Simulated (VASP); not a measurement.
A run of VASP 6.6.1 is set up as follows.

INCAR

```
SYSTEM = BeCd2O
PREC     = Accurate       ! precision mode
ENCUT    = 600            ! plane-wave cutoff, eV
EDIFF    = 1E-6           ! SCF threshold, eV
ISMEAR   = 0              ! smearing method
SIGMA    = 0.1            ! smearing width, eV
LREAL    = .FALSE.        ! projectors in reciprocal space
LASPH    = .TRUE.         ! aspherical terms in the spheres
NELM     = 120            ! most SCF steps
ALGO     = Normal         ! electronic algorithm
ISIF     = 2              ! what is computed and relaxed
LWAVE    = .FALSE.        ! write WAVECAR
LCHARG   = .FALSE.        ! write CHGCAR
GGA      = PE             ! functional
NBANDS   = 24             ! bands
GGA_COMPAT= .FALSE.
```

The input KPOINTS:

```
regular mesh
0
G
  6 6 2
  0 0 0
```

Contents of POSCAR:

```
BeCd2O
1.0
    2.8016562674      0.0000000000      0.0000000000
   -1.4008281337      2.4263055003      0.0000000000
    0.0000000000      0.0000000000     10.4882362108
Be Cd O
1 2 1
Direct
    0.0000000000      0.0000000000      0.9966964965
    0.3333333333      0.6666666667      0.3262666151
    0.6666666667      0.3333333333      0.6403528611
    0.3333333333      0.6666666667      0.9966840273
```

Potentials or basis: VASP PAW PBE potentials, release 64 (Be, Cd, O).

Launch:

```console
$ cat potpaw_PBE.64/Be/POTCAR potpaw_PBE.64/Cd/POTCAR potpaw_PBE.64/O/POTCAR > POTCAR
$ mpirun -np 1 vasp_std > vasp.out
```

Question: Predict the largest force.

Answer: 0.045 eV/Å.

Question: What does it give for the pressure?

Answer: 1.0 GPa.

Question: Estimate the band gap on the k mesh.

Answer: Zero (bands 16 and 17 overlap by 4.30 eV).

Forces on the atoms (eV/Å):
```
Be   0.000  0.000  0.012
Cd   0.000  0.000  0.035
Cd   0.000  0.000 -0.045
O    0.000  0.000 -0.002
```

Caveat: the k points lie up to 0.43 Å⁻¹ apart, too coarse for converged energies and pressures of a metal.

Time and hardware: the PBE single point behind this (4 atoms in its input) took 23 s (wall time) on one MPI rank of Intel Xeon 8481C. The host was shared with other jobs, which can slow a run.
